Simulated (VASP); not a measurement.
# MgSe (P6_3mc) in VASP: single point with HSE06

Aim: the single point of MgSe with HSE06.

All numbers are computed with VASP 6.6.1; they aren't measurements. Logs are shortened: lines on timing, memory, paths and dates and some standing lists are left out, and cuts for length are marked.

### Step 1. The cell of the first run

Symmetry: P6_3mc, No. 186, hexagonal system. Conventional cell: a = 4.223 Å, b = 4.223 Å, c = 6.813 Å, α = 90.00°, β = 90.00°, γ = 120.00°. Within 3.4 Å of Mg (site symmetry 3m) lie 4 Se at 2.57 to 2.58 Å. Within 3.4 Å of Se (site symmetry 3m) lie 4 Mg at 2.57 to 2.58 Å.

### Step 2. Single point, HSE06

Input file POSCAR:

```
MgSe
1.0
    4.2226887301      0.0000000000      0.0000000000
   -2.1113443651      3.6569557125      0.0000000000
    0.0000000000      0.0000000000      6.8125441094
Mg Se
2 2
Direct
    0.6666666667      0.3333333333      0.4981034799
    0.3333333333      0.6666666667      0.9981034799
    0.6666666667      0.3333333333      0.8768965201
    0.3333333333      0.6666666667      0.3768965201
```

Input file INCAR.step1:

```
PREC = Accurate
ENCUT = 520
EDIFF = 1E-5
ISMEAR = 0
SIGMA = 0.01
LREAL = F
LASPH = T
NELM = 120
ALGO = Normal
ISIF = 2
LWAVE = T
GGA = PE
NBANDS = 16
GGA_COMPAT = F
```

Input file INCAR.step2:

```
PREC = Accurate
ENCUT = 520
EDIFF = 1E-6
ISMEAR = 0
SIGMA = 0.01
LREAL = F
LASPH = T
NELM = 120
ALGO = Normal
ISIF = 2
LWAVE = F
LCHARG = T
GGA = PE
LHFCALC = T
HFSCREEN = 0.2079
PRECFOCK = Normal
LELF = T
LVHAR = T
ISTART = 1
NBANDS = 16
GGA_COMPAT = F
```

Input file KPOINTS:

```
regular mesh
0
Gamma
  6 6 4
```

Potentials or basis: VASP PAW PBE potentials, release 64 (Mg, Se).

Started as:

```console
$ cat potpaw_PBE.64/Mg/POTCAR potpaw_PBE.64/Se/POTCAR > POTCAR
$ cp INCAR.step1 INCAR
$ mpirun -np 1 vasp_std > vasp.out
$ cp INCAR.step2 INCAR
$ mpirun -np 1 vasp_std > vasp.out
```

OUTCAR:

```text
PREC = Accurate
   ENCUT = 520
   EDIFF = 1E-6
   ISMEAR = 0
   LREAL = F
   LASPH = T
   NELM = 120
   ISIF = 2
   GGA = PE
   LHFCALC = T
   HFSCREEN = 0.2079
   PRECFOCK = Normal
   ISTART = 1

 ion  position               nearest neighbor table
   1  0.667  0.333  0.498-   4 2.57   4 2.57   4 2.57   3 2.58
   2  0.333  0.667  0.998-   3 2.57   3 2.57   3 2.57   4 2.58
   3  0.667  0.333  0.877-   2 2.57   2 2.57   2 2.57   1 2.58
   4  0.333  0.667  0.377-   1 2.57   1 2.57   1 2.57   2 2.58

  LATTYP: Found a hexagonal cell.
 ALAT       =     4.2226887301
 C/A-ratio  =     1.6133190355

  Lattice vectors:

 A1 = (   4.2226887301,   0.0000000000,   0.0000000000)
 A2 = (  -2.1113443651,   3.6569557125,   0.0000000000)
 A3 = (   0.0000000000,   0.0000000000,   6.8125441094)

Analysis of symmetry for initial positions (statically):
=====================================================================
 Subroutine PRICEL returns:
 Original cell was already a primitive cell.

 Routine SETGRP: Setting up the symmetry group for a
 hexagonal supercell.

 Subroutine GETGRP returns: Found 12 space group operations
 (whereof  6 operations were pure point group operations)
 out of a pool of 24 trial point group operations.

The static configuration has the point symmetry C_3v.
 The point group associated with its full space group is C_6v.

Analysis of symmetry for dynamics (positions and initial velocities):
=====================================================================
 Subroutine PRICEL returns:
 Original cell was already a primitive cell.

 Routine SETGRP: Setting up the symmetry group for a
 hexagonal supercell.

 Subroutine GETGRP returns: Found 12 space group operations
 (whereof  6 operations were pure point group operations)
 out of a pool of 24 trial point group operations.

The dynamic configuration has the point symmetry C_3v.
 The point group associated with its full space group is C_6v.

 Subroutine INISYM returns: Found 12 space group operations
 (whereof  6 operations are pure point group operations),
 and found     1 'primitive' translations

----------------------------------------------------------------------------------------

                                     Primitive cell

  volume of cell :     105.2006

  direct lattice vectors                    reciprocal lattice vectors
     4.222688730  0.000000000  0.000000000     0.236815940  0.136725747  0.000000000
    -2.111344365  3.656955712  0.000000000     0.000000000  0.273451493  0.000000000
     0.000000000  0.000000000  6.812544109     0.000000000  0.000000000  0.146788040

  length of vectors
     4.222688730  4.222688730  6.812544109     0.273451493  0.273451493  0.146788040

  position of ions in fractional coordinates (direct lattice)
     0.666666667  0.333333333  0.498103480
     0.333333333  0.666666667  0.998103480
     0.666666667  0.333333333  0.876896520
     0.333333333  0.666666667  0.376896520

  ion indices of the primitive-cell ions
   primitive index   ion index
                 1           1
                 2           2
                 3           3
                 4           4

----------------------------------------------------------------------------------------

 KPOINTS: regular mesh

Automatic generation of k-mesh.
 Grid dimensions read from file:
 generate k-points for:    6    6    4

 Generating k-lattice:

  Cartesian coordinates                     Fractional coordinates (reciprocal lattice)
     0.039469323  0.022787624  0.000000000     0.166666667 -0.000000000  0.000000000
     0.000000000  0.045575249  0.000000000     0.000000000  0.166666667  0.000000000
     0.000000000  0.000000000  0.036697010     0.000000000  0.000000000  0.250000000

  Length of vectors
     0.045575249  0.045575249  0.036697010

  Shift w.r.t. Gamma in fractional coordinates (k-lattice)
     0.000000000  0.000000000  0.000000000

 Subroutine IBZKPT returns following result:
 ===========================================

 Found     21 irreducible k-points:

 Following reciprocal coordinates:
            Coordinates               Weight
  0.000000  0.000000  0.000000      1.000000
  0.166667  0.000000  0.000000      6.000000
  0.333333  0.000000  0.000000      6.000000
  0.500000  0.000000  0.000000      3.000000
  0.166667  0.166667  0.000000      6.000000
  0.333333  0.166667  0.000000     12.000000
[... 13 lines left out ...]
  0.333333  0.166667  0.500000     12.000000
  0.333333  0.333333  0.500000      2.000000
   k-points           NKPTS =     21   k-points in BZ     NKDIM =    144   number of bands    NBANDS=     16
   number of dos      NEDOS =    301   number of ions     NIONS =      4
   total plane-waves  NPLWV =  55296
   dimension x,y,z NGX =    32 NGY =   32 NGZ =   54
   dimension x,y,z NGXF=    64 NGYF=   64 NGZF=  108
   ions per type =               2   2
   NGX,Y,Z   is equivalent  to a cutoff of  12.60, 12.60, 13.18 a.u.
   NGXF,Y,Z  is equivalent  to a cutoff of  25.20, 25.20, 26.36 a.u.
 SYSTEM =  unknown system
   PREC   = accura    normal or accurate (medium, high low for compatibility)
   ISTART =      1    job   : 0-new  1-cont  2-samecut
   ICHARG =      0    charge: 1-file 2-atom 10-const
   ISPIN  =      1    spin polarized calculation?
   LNONCOLLINEAR =      F non collinear calculations
   LSORBIT =      F    spin-orbit coupling
   LASPH  =      T    aspherical Exc in radial PAW
   ENCUT  =  520.0 eV  38.22 Ry    6.18 a.u.   7.85  7.85 12.67*2*pi/ulx,y,z
   NELM   =    120;   NELMIN=  2; NELMDL=  0     # of ELM steps
   EDIFF  = 0.1E-05   stopping-criterion for ELM
   LREAL  =      F    real-space projection
   EDIFFG = 0.1E-04   stopping-criterion for IOM
   NSW    =      0    number of steps for IOM
   IBRION =     -1    ionic relax: 0-MD 1-quasi-New 2-CG
   NFREE  =      0    steps in history (QN), initial steepest desc. (CG)
   ISIF   =      2    stress and relaxation
   ISYM   =      3    0-nonsym 1-usesym 2-fastsym
   POTIM  = 0.5000    time-step for ionic-motion
   TEBEG  =    0.0;   TEEND  =   0.0 temperature during run
   PSTRESS=    0.0 pullay stress
   NELECT =      16.0000    total number of electrons
   NUPDOWN=      -1.0000    fix difference up-down
   EMIN   =  10.00;   EMAX   =-10.00  energy-range for DOS
   EFERMI =   0.00;   METHOD = LEGACY
   ISMEAR =     0;   SIGMA  =   0.01  broadening in eV -4-tet -1-fermi 0-gaus
   EFERMI_NEDOS =   21; number of points for ismear=-14 and -15
   IALGO  =     38    algorithm
   IMIX   =      1    mixing-type and parameters
     AMIX     =   0.40;   BMIX     =  1.00
     AMIX_MAG =   1.60;   BMIX_MAG =  1.00
  volume/ion in A,a.u.               =      26.30       177.48
  Fermi-wavevector in a.u.,A,eV,Ry     =   0.873861  1.651357 10.389847  0.763632
  Thomas-Fermi vector in A             =   1.993311
   LORBIT       =      0    0 simple, 1 ext, 2 COOP (PROOUT), +10 PAW based schemes
   GGA     = PE    functional components
   LHFCALC =     T    Hartree Fock is set to
   PRECFOCK=normal    Normal, Fast or Accurate (Low or Medium for compatibility)
   ENCUT4O =  -1.0   cutoff for four orbital integrals eV
   NKREDX  =     1    reduce k-point grid by
   NKREDY  =     1    reduce k-point grid by
   NKREDZ  =     1    reduce k-point grid by
   AEXX    =    0.2500 exact exchange contribution
   HFSCREEN=    0.2079 screening length (either q_TF or 0.3 A-1)
   HFSCREENC=   0.2079 screening length for correlation (either q_TF or 0.3 A-1)
   ENCUTFOCK=  -1.0 apply spherical cutoff to Coloumb kernel
   IVDW    =     0    specifies the selected vdW correction
   LEPSILON=     F    determine dielectric tensor
   LRPA    =     F    only Hartree local field effects (RPA)
 non-spin polarized calculation
 Gauss-broadening in eV      SIGMA  =   0.01
  energy-cutoff  :      520.00
  volume of cell :      105.20
 maximum number of plane-waves:      2850
 NGX is ok and might be reduce to    32
  NGX = 24; NGY = 24; NGZ = 40

 number of electron      16.0000000 magnetization

 Free energy of the ion-electron system (eV)
  ---------------------------------------------------
  ext. energy  EPLUGINS =         0.00000000
  ---------------------------------------------------
  free energy    TOTEN  =       -17.60867027 eV

  energy without entropy =      -17.60867027  energy(sigma->0) =      -17.60867027

 E-fermi :   0.1430     XC(G=0):  -6.8498

 val. band max:        0.0716623564   @ k =   0.0000   0.0000   0.0000
 cond. band min:       3.6911197681   @ k =   0.0000   0.0000   0.0000
 fundamental gap:      3.6194574117
 Fermi energy:         0.1429978765

 k-point     1 :       0.0000    0.0000    0.0000
  band No.  band energies     occupation
      1     -12.6901      2.00000
      2     -12.0329      2.00000
      3      -3.4535      2.00000
      4      -0.4849      2.00000
      5      -0.4849      2.00000
      6      -0.0007      2.00000
[... 8 lines left out ...]
     15       9.0207      0.00000
     16       9.9345      0.00000

 k-point     2 :       0.1667    0.0000    0.0000
  band No.  band energies     occupation
      1     -12.5645      2.00000
      2     -11.9706      2.00000
      3      -3.2323      2.00000
      4      -1.3433      2.00000
      5      -0.9225      2.00000
      6      -0.7189      2.00000
[... 8 lines left out ...]
     15       9.0367      0.00000
     16       9.3736      0.00000

 k-point     3 :       0.3333    0.0000    0.0000
  band No.  band energies     occupation
      1     -12.2689      2.00000
      2     -11.8648      2.00000
      3      -2.8264      2.00000
      4      -2.4490      2.00000
      5      -2.1076      2.00000
      6      -1.0928      2.00000
[... 8 lines left out ...]
     15       9.3079      0.00000
     16      10.7059      0.00000

 k-point     4 :       0.5000    0.0000    0.0000
  band No.  band energies     occupation
      1     -12.0692      2.00000
      2     -11.8490      2.00000
      3      -3.2144      2.00000
      4      -2.6530      2.00000
      5      -2.0051      2.00000
      6      -1.2523      2.00000
[... 8 lines left out ...]
     15       9.5760      0.00000
     16      11.3191      0.00000

 k-point     5 :       0.1667    0.1667    0.0000
  band No.  band energies     occupation
      1     -12.3516      2.00000
      2     -11.8863      2.00000
      3      -2.8500      2.00000
      4      -2.0181      2.00000
      5      -2.0140      2.00000
      6      -1.0703      2.00000
[... 8 lines left out ...]
     15       9.6271      0.00000
     16       9.6552      0.00000

 k-point     6 :       0.3333    0.1667    0.0000
  band No.  band energies     occupation
      1     -12.0772      2.00000
      2     -11.8430      2.00000
      3      -2.9244      2.00000
      4      -2.5250      2.00000
      5      -2.0215      2.00000
      6      -1.6601      2.00000
[... 8 lines left out ...]
     15       9.5086      0.00000
     16      10.6259      0.00000
[... 210 lines left out ...]
 k-point    18 :       0.5000    0.0000    0.5000
  band No.  band energies     occupation
      1     -11.9576      2.00000
      2     -11.9576      2.00000
      3      -3.3250      2.00000
      4      -3.3250      2.00000
      5      -0.8689      2.00000
      6      -0.8689      2.00000
[... 8 lines left out ...]
     15      10.1421      0.00000
     16      10.1421      0.00000

 k-point    19 :       0.1667    0.1667    0.5000
  band No.  band energies     occupation
      1     -12.1285      2.00000
      2     -12.1285      2.00000
      3      -2.6268      2.00000
      4      -2.6268      2.00000
      5      -1.0310      2.00000
      6      -1.0310      2.00000
[... 8 lines left out ...]
     15       9.4808      0.00000
     16       9.4808      0.00000

 k-point    20 :       0.3333    0.1667    0.5000
  band No.  band energies     occupation
      1     -11.9591      2.00000
      2     -11.9591      2.00000
      3      -3.1164      2.00000
      4      -3.1164      2.00000
      5      -1.4632      2.00000
      6      -1.4632      2.00000
[... 8 lines left out ...]
     15      10.0414      0.00000
     16      10.0414      0.00000

 k-point    21 :       0.3333    0.3333    0.5000
  band No.  band energies     occupation
      1     -11.9009      2.00000
      2     -11.9009      2.00000
      3      -3.0166      2.00000
      4      -3.0166      2.00000
      5      -2.0454      2.00000
      6      -2.0454      2.00000
[... 8 lines left out ...]
     15       9.9486      0.00000
     16       9.9486      0.00000

------------------------ aborting loop because EDIFF is reached ----------------------------------------

  FORCE on cell =-STRESS in cart. coord.  units (eV):
  Direction    XX          YY          ZZ          XY          YZ          ZX
  --------------------------------------------------------------------------------------
  -------------------------------------------------------------------------------------
  Total       -0.0361624     -0.0361624     -0.0588804      0.0000000     -0.0000000      0.0000000
  in kB       -0.5507442     -0.5507442     -0.8967326      0.0000000     -0.0000000      0.0000000
  external PRESSURE =      -0.6660737 kB  Pullay stress =       0.0000000 kB

 VOLUME and BASIS-vectors are now :
 -----------------------------------------------------------------------------
  energy-cutoff  :      520.00
  volume of cell :      105.20
      direct lattice vectors                 reciprocal lattice vectors
     4.222688730  0.000000000  0.000000000     0.236815940  0.136725747  0.000000000
    -2.111344365  3.656955712  0.000000000     0.000000000  0.273451493  0.000000000
     0.000000000  0.000000000  6.812544109     0.000000000  0.000000000  0.146788040

 POSITION                                       TOTAL-FORCE (eV/Angst)
 -----------------------------------------------------------------------------------
      2.11134      1.21899      3.39335        -0.000000      0.000000     -0.002001
     -0.00000      2.43797      6.79962         0.000000     -0.000000     -0.002001
      2.11134      1.21899      5.97390         0.000000      0.000000      0.002001
     -0.00000      2.43797      2.56762        -0.000000     -0.000000      0.002001
 -----------------------------------------------------------------------------------
    total drift:                               -0.000000     -0.000001     -0.000299

  FREE ENERGIE OF THE ION-ELECTRON SYSTEM (eV)
  ---------------------------------------------------
  free  energy   TOTEN  =       -17.6086702718 eV

  energy  without entropy=      -17.6086702718  energy(sigma->0) =      -17.60867027
```

Wall time 2 h (1 thread of Intel Xeon 8259CL, shared host); peak memory 0.38 GiB.

Results:

```
Free energy            : -17.6087 eV
Pressure               : -0.1 GPa
Band gap on the k mesh : 3.62 eV
```

Forces on the atoms (eV/Å):
```
Mg   0.000  0.000 -0.002
Mg   0.000  0.000 -0.002
Se   0.000  0.000  0.002
Se   0.000  0.000  0.002
```

Levels at points of the mesh, in eV from the valence-band top:
```csv
k point,band 4,band 5,band 6,band 7,band 8,band 9,band 10,band 11,band 12,band 13
"(0.00, 0.00, 0.00)",-0.56,-0.56,-0.07,-0.07,0.00,3.62,4.90,7.86,7.86,8.46
"(0.50, 0.00, 0.00)",-2.72,-2.08,-1.32,-1.02,-0.48,5.10,5.64,6.14,7.92,9.03
"(0.00, 0.00, 0.50)",-2.13,-0.32,-0.32,-0.32,-0.32,5.17,5.17,8.06,8.06,8.06
"(0.50, 0.00, 0.50)",-3.40,-0.94,-0.94,-0.91,-0.91,4.99,4.99,6.59,6.59,9.71
```

Caveat: the PAW data sets were made with another functional, which shifts forces and pressure a little.
